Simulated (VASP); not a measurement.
# BP in VASP: notebook

The runs below take BP through single point, with PBE, r2SCAN.

Everything below comes from runs of VASP 6.6.1. Logs are shortened: lines on timing, memory, paths and dates and some standing lists are left out, and cuts for length are marked.

## 1. The cell of the first run

The cell holds a slab with vacuum, 2 atoms: a = 3.214 Å, b = 3.214 Å, c = 24.600 Å, α = 90.00°, β = 90.00°, γ = 120.00°.

## 2. Single point, PBE

The input, INCAR:

```
SYSTEM = BP
ALGO     = Normal         ! electronic algorithm
DIPOL    = 0.5 0.5 0.333
EDIFF    = 1E-6           ! SCF threshold, eV
ENCUT    = 420            ! plane-wave cutoff, eV
GGA      = PE             ! functional
GGA_COMPAT= .False.      
IDIPOL   = 3            
ISIF     = 2              ! what is computed and relaxed
ISMEAR   = -1             ! smearing method
LASPH    = .True.         ! aspherical terms in the spheres
LCHARG   = .False.        ! write CHGCAR
LDIPOL   = .True.       
LREAL    = .False.        ! projectors in reciprocal space
LWAVE    = .False.        ! write WAVECAR
NBANDS   = 11             ! bands
NELM     = 120            ! most SCF steps
NELMDL   = -8           
PREC     = Accurate       ! precision mode
SIGMA    = 0.02           ! smearing width, eV
```

The input, KPOINTS:

```
k-points
0
Gamma
  12 12 1
  0 0 0
```

The input, POSCAR:

```
BP
1.0
    3.2139784167      0.0000000000      0.0000000000
   -1.6069892083      2.7833869561      0.0000000000
    0.0000000000      0.0000000000     24.6000000000
B P
1 1
Direct
    0.3333333333      0.6666666667      0.3333333383
    0.6666666667      0.3333333333      0.3333333283
```

Potentials or basis: VASP PAW PBE potentials, release 64 (B, P).

Run with:

```console
$ cat potpaw_PBE.64/B/POTCAR potpaw_PBE.64/P/POTCAR > POTCAR
$ mpirun -np 1 vasp_std > vasp.out
```

OUTCAR:

```text
SYSTEM = BP
   EDIFF = 1E-6
   ENCUT = 420
   GGA = PE
   ISIF = 2
   ISMEAR = -1
   LASPH = .True.
   LREAL = .False.
   NELM = 120
   NELMDL = -8
   PREC = Accurate

 ion  position               nearest neighbor table
   1  0.333  0.667  0.333-   2 1.86   2 1.86   2 1.86
   2  0.667  0.333  0.333-   1 1.86   1 1.86   1 1.86

  LATTYP: Found a hexagonal cell.
 ALAT       =     3.2139784167
 C/A-ratio  =     7.6540650902

  Lattice vectors:

 A1 = (   3.2139784167,   0.0000000000,   0.0000000000)
 A2 = (  -1.6069892083,   2.7833869561,   0.0000000000)
 A3 = (   0.0000000000,   0.0000000000,  24.6000000000)

Analysis of symmetry for initial positions (statically):
=====================================================================
 Subroutine PRICEL returns:
 Original cell was already a primitive cell.

 Routine SETGRP: Setting up the symmetry group for a
 hexagonal supercell.

 Subroutine GETGRP returns: Found 12 space group operations
 (whereof  6 operations were pure point group operations)
 out of a pool of 24 trial point group operations.

The static configuration has the point symmetry C_3v.
 The point group associated with its full space group is D_3h.

Analysis of symmetry for dynamics (positions and initial velocities):
=====================================================================
 Subroutine PRICEL returns:
 Original cell was already a primitive cell.

 Routine SETGRP: Setting up the symmetry group for a
 hexagonal supercell.

 Subroutine GETGRP returns: Found 12 space group operations
 (whereof  6 operations were pure point group operations)
 out of a pool of 24 trial point group operations.

The dynamic configuration has the point symmetry C_3v.
 The point group associated with its full space group is D_3h.

 Subroutine INISYM returns: Found 12 space group operations
 (whereof  6 operations are pure point group operations),
 and found     1 'primitive' translations

----------------------------------------------------------------------------------------

                                     Primitive cell

  volume of cell :     220.0653

  direct lattice vectors                    reciprocal lattice vectors
     3.213978417  0.000000000  0.000000000     0.311140857  0.179637258  0.000000000
    -1.606989208  2.783386956  0.000000000     0.000000000  0.359274515  0.000000000
     0.000000000  0.000000000 24.600000000     0.000000000  0.000000000  0.040650407

  length of vectors
     3.213978417  3.213978417 24.600000000     0.359274515  0.359274515  0.040650407

  position of ions in fractional coordinates (direct lattice)
     0.333333333  0.666666667  0.333333338
     0.666666667  0.333333333  0.333333328

  ion indices of the primitive-cell ions
   primitive index   ion index
                 1           1
                 2           2

----------------------------------------------------------------------------------------

 KPOINTS: k-points

Automatic generation of k-mesh.
 Grid dimensions read from file:
 generate k-points for:   12   12    1

 Generating k-lattice:

  Cartesian coordinates                     Fractional coordinates (reciprocal lattice)
     0.025928405  0.014969771  0.000000000     0.083333333  0.000000000  0.000000000
     0.000000000  0.029939543  0.000000000     0.000000000  0.083333333  0.000000000
     0.000000000  0.000000000  0.040650407     0.000000000  0.000000000  1.000000000

  Length of vectors
     0.029939543  0.029939543  0.040650407

  Shift w.r.t. Gamma in fractional coordinates (k-lattice)
     0.000000000  0.000000000  0.000000000

 Subroutine IBZKPT returns following result:
 ===========================================

 Found     19 irreducible k-points:

 Following reciprocal coordinates:
            Coordinates               Weight
  0.000000  0.000000  0.000000      1.000000
  0.083333  0.000000  0.000000      6.000000
  0.166667 -0.000000  0.000000      6.000000
  0.250000  0.000000  0.000000      6.000000
  0.333333  0.000000  0.000000      6.000000
  0.416667  0.000000  0.000000      6.000000
[... 11 lines left out ...]
  0.333333  0.250000  0.000000     12.000000
  0.333333  0.333333  0.000000      2.000000
   k-points           NKPTS =     19   k-points in BZ     NKDIM =     19   number of bands    NBANDS=     11
   number of dos      NEDOS =    301   number of ions     NIONS =      2
   total plane-waves  NPLWV =  96768
   dimension x,y,z NGX =    24 NGY =   24 NGZ =  168
   dimension x,y,z NGXF=    48 NGYF=   48 NGZF=  336
   ions per type =               1   1
   NGX,Y,Z   is equivalent  to a cutoff of  12.41, 12.41, 11.35 a.u.
   NGXF,Y,Z  is equivalent  to a cutoff of  24.83, 24.83, 22.71 a.u.
 SYSTEM =  BP
   PREC   = accura    normal or accurate (medium, high low for compatibility)
   ISTART =      0    job   : 0-new  1-cont  2-samecut
   ICHARG =      2    charge: 1-file 2-atom 10-const
   ISPIN  =      1    spin polarized calculation?
   LNONCOLLINEAR =      F non collinear calculations
   LSORBIT =      F    spin-orbit coupling
   LASPH  =      T    aspherical Exc in radial PAW
   ENCUT  =  420.0 eV  30.87 Ry    5.56 a.u.   5.37  5.37 41.11*2*pi/ulx,y,z
   NELM   =    120;   NELMIN=  2; NELMDL= -8     # of ELM steps
   EDIFF  = 0.1E-05   stopping-criterion for ELM
   LREAL  =      F    real-space projection
   EDIFFG = 0.1E-04   stopping-criterion for IOM
   NSW    =      0    number of steps for IOM
   IBRION =     -1    ionic relax: 0-MD 1-quasi-New 2-CG
   NFREE  =      0    steps in history (QN), initial steepest desc. (CG)
   ISIF   =      2    stress and relaxation
   ISYM   =      2    0-nonsym 1-usesym 2-fastsym
   POTIM  = 0.5000    time-step for ionic-motion
   TEBEG  =    0.0;   TEEND  =   0.0 temperature during run
   PSTRESS=    0.0 pullay stress
   NELECT =       8.0000    total number of electrons
   NUPDOWN=      -1.0000    fix difference up-down
   EMIN   =  10.00;   EMAX   =-10.00  energy-range for DOS
   EFERMI =   0.00;   METHOD = LEGACY
   ISMEAR =    -1;   SIGMA  =   0.02  broadening in eV -4-tet -1-fermi 0-gaus
   EFERMI_NEDOS =   21; number of points for ismear=-14 and -15
   IALGO  =     38    algorithm
   IMIX   =      4    mixing-type and parameters
     AMIX     =   0.40;   BMIX     =  1.00
     AMIX_MAG =   1.60;   BMIX_MAG =  1.00
  volume/ion in A,a.u.               =     110.03       742.54
  Fermi-wavevector in a.u.,A,eV,Ry     =   0.542318  1.024833  4.001598  0.294109
  Thomas-Fermi vector in A             =   1.570294
   LORBIT       =      0    0 simple, 1 ext, 2 COOP (PROOUT), +10 PAW based schemes
   GGA     = PE    functional components
   LHFCALC =     F    Hartree Fock is set to
   AEXX    =    0.0000 exact exchange contribution
   IVDW    =     0    specifies the selected vdW correction
   LEPSILON=     F    determine dielectric tensor
   LRPA    =     F    only Hartree local field effects (RPA)
 non-spin polarized calculation
  energy-cutoff  :      420.00
  volume of cell :      220.07
 maximum number of plane-waves:      4379
 NGX is ok and might be reduce to    24
   NGX = 11   NGY = 11   NGZ = 83

 dipolmoment           0.000000      0.000000     -0.000002 electrons x Angstroem

 number of electron       7.9999999 magnetization

 dipolmoment           0.000000      0.000000      0.000008 electrons x Angstroem

 Free energy of the ion-electron system (eV)
  ---------------------------------------------------
  ext. energy  EPLUGINS =         0.00000000
  ---------------------------------------------------
  free energy    TOTEN  =       -12.17118480 eV

  energy without entropy =      -12.17118480  energy(sigma->0) =      -12.17118480

 E-fermi :  -3.4258     XC(G=0):  -1.7583

 val. band max:       -3.8266192941   @ k =   0.3333   0.3333   0.0000
 cond. band min:      -2.9184430806   @ k =   0.3333   0.3333   0.0000
 fundamental gap:      0.9081762134
 Fermi energy:        -3.4258240042

 k-point     1 :       0.0000    0.0000    0.0000
  band No.  band energies     occupation
      1     -17.4913      2.00000
      2      -7.9554      2.00000
      3      -5.4690      2.00000
      4      -5.4690      2.00000
      5      -0.0518      0.00000
      6       0.8406      0.00000
      7       0.8406      0.00000
      8       1.0674      0.00000
      9       1.3353      0.00000
     10       1.7495      0.00000
     11       1.9108      0.00000

 k-point     2 :       0.0833    0.0000    0.0000
  band No.  band energies     occupation
      1     -17.3859      2.00000
      2      -7.8411      2.00000
      3      -6.0059      2.00000
      4      -5.6729      2.00000
      5       0.0651      0.00000
      6       0.6531      0.00000
      7       1.1994      0.00000
      8       1.2705      0.00000
      9       1.4760      0.00000
     10       2.0440      0.00000
     11       2.1612      0.00000

 k-point     3 :       0.1667   -0.0000    0.0000
  band No.  band energies     occupation
      1     -17.0725      2.00000
      2      -7.5009      2.00000
      3      -7.2684      2.00000
      4      -6.1439      2.00000
      5       0.1351      0.00000
      6       0.5498      0.00000
      7       1.5930      0.00000
      8       1.8816      0.00000
      9       2.4144      0.00000
     10       2.4395      0.00000
     11       2.6763      0.00000
[... 197 lines left out ...]
 k-point    18 :       0.3333    0.2500    0.0000
  band No.  band energies     occupation
      1     -14.3232      2.00000
      2     -11.6462      2.00000
      3      -9.6428      2.00000
      4      -4.3152      2.00000
      5      -2.4672      0.00000
      6       2.6405      0.00000
      7       2.9317      0.00000
      8       4.2250      0.00000
      9       5.2692      0.00000
     10       6.0994      0.00000
     11       6.3180      0.00000

 k-point    19 :       0.3333    0.3333    0.0000
  band No.  band energies     occupation
      1     -14.0692      2.00000
      2     -11.7184      2.00000
      3     -10.0678      2.00000
      4      -3.8266      2.00000
      5      -2.9184      0.00000
      6       2.5772      0.00000
      7       3.4696      0.00000
      8       4.6673      0.00000
      9       5.7680      0.00000
     10       6.7902      0.00000
     11       6.8832      0.00000

------------------------ aborting loop because EDIFF is reached ----------------------------------------

 vacuum level on the upper side and lower side of the slab       (xc-potential included)        -0.008        -0.008

  FORCE on cell =-STRESS in cart. coord.  units (eV):
  Direction    XX          YY          ZZ          XY          YZ          ZX
  --------------------------------------------------------------------------------------
  -------------------------------------------------------------------------------------
  Total       -0.0447861     -0.0447861     -0.0039429     -0.0000000      0.0000000     -0.0000000
  in kB       -0.3260632     -0.3260632     -0.0287058     -0.0000000      0.0000000     -0.0000000
  external PRESSURE =      -0.2269441 kB  Pullay stress =       0.0000000 kB

 VOLUME and BASIS-vectors are now :
 -----------------------------------------------------------------------------
  energy-cutoff  :      420.00
  volume of cell :      220.07
      direct lattice vectors                 reciprocal lattice vectors
     3.213978417  0.000000000  0.000000000     0.311140857  0.179637258  0.000000000
    -1.606989208  2.783386956  0.000000000     0.000000000  0.359274515  0.000000000
     0.000000000  0.000000000 24.600000000     0.000000000  0.000000000  0.040650407

 POSITION                                       TOTAL-FORCE (eV/Angst)
 -----------------------------------------------------------------------------------
     -0.00000      1.85559      8.20000        -0.000000     -0.000000      0.000000
      1.60699      0.92780      8.20000         0.000000      0.000000     -0.000000
 -----------------------------------------------------------------------------------
    total drift:                               -0.000000      0.000000      0.000195

  FREE ENERGIE OF THE ION-ELECTRON SYSTEM (eV)
  ---------------------------------------------------
  free  energy   TOTEN  =       -12.1711847967 eV

  energy  without entropy=      -12.1711847966  energy(sigma->0) =      -12.17118480

 vacuum level on the upper side and lower side of the slab         1.294         1.294
```

It took 56 s on 1 thread of Intel Xeon 8481C, shared host; peak memory 0.29 GiB.

What came out:

- Free energy: -12.1712 eV
- Band gap on the k mesh: 0.91 eV

Levels at points of the mesh, in eV from the valence-band top:
```tsv
k point	band 2	band 3	band 4	band 5	band 6	band 7
(0.00, 0.00, 0.00)	-4.13	-1.64	-1.64	3.77	4.67	4.67
(0.50, 0.00, 0.00)	-8.30	-3.62	-1.05	1.48	2.85	7.86
```

## 3. Single point, r2SCAN

This run uses another cell than the first one.

The input, POSCAR:

```
BP
1.0
    3.2037499111      0.0000000000      0.0000000000
   -1.6018749555      2.7745288104      0.0000000000
    0.0000000000      0.0000000000     24.6000000000
B P
1 1
Direct
    0.3333333333      0.6666666667      0.3333333333
    0.6666666667      0.3333333333      0.3333333333
```

The input, INCAR.step1:

```
SYSTEM = BP
  PREC = Accurate
  ENCUT = 460
  ISMEAR = 0
  SIGMA = 0.01
  LREAL = .False.
  LASPH = .True.
  NELM = 120
  LDIPOL = .True.
  IDIPOL = 3
  DIPOL = 0.5 0.5 0.333
  NBANDS = 11
  GGA = PE
  ALGO = Normal
  EDIFF = 1E-5
  LWAVE = .True.
  LCHARG = .False.
  GGA_COMPAT = .False.
  NELMDL = -8
```

The input, INCAR.step2:

```
SYSTEM = BP
  PREC = Accurate
  ENCUT = 460
  EDIFF = 1E-6
  ISMEAR = 0
  SIGMA = 0.01
  LREAL = .False.
  LASPH = .True.
  NELM = 120
  ALGO = Normal
  ISIF = 2
  LWAVE = .False.
  LCHARG = .False.
  LDIPOL = .True.
  IDIPOL = 3
  DIPOL = 0.5 0.5 0.333
  METAGGA = R2SCAN
  LMIXTAU = .True.
  NBANDS = 11
  ISTART = 1
  GGA_COMPAT = .False.
```

The input, KPOINTS:

```
regular mesh
0
Gamma
  12 12 1
  0 0 0
```

Potentials or basis: VASP PAW PBE potentials, release 64 (B, P).

Run with:

```console
$ cat potpaw_PBE.64/B/POTCAR potpaw_PBE.64/P/POTCAR > POTCAR
$ cp INCAR.step1 INCAR
$ mpirun -np 1 vasp_std > vasp.out
$ cp INCAR.step2 INCAR
$ mpirun -np 1 vasp_std > vasp.out
```

It took 3.9 min on 1 thread of Intel Xeon 8481C, shared host; peak memory 0.35 GiB.

It converged, with:

```yaml
Free_energy: -16.4771 eV
Band_gap_on_the_k_mesh: 1.10 eV
```

Levels at points of the mesh, in eV from the valence-band top:
```tsv
k point	band 2	band 3	band 4	band 5	band 6	band 7
(0.00, 0.00, 0.00)	-4.39	-1.75	-1.75	4.18	5.01	5.01
(0.50, 0.00, 0.00)	-8.83	-3.85	-1.09	1.67	3.19	8.41
```

Caveat: the PAW data sets were made with another functional, which shifts forces and pressure a little.
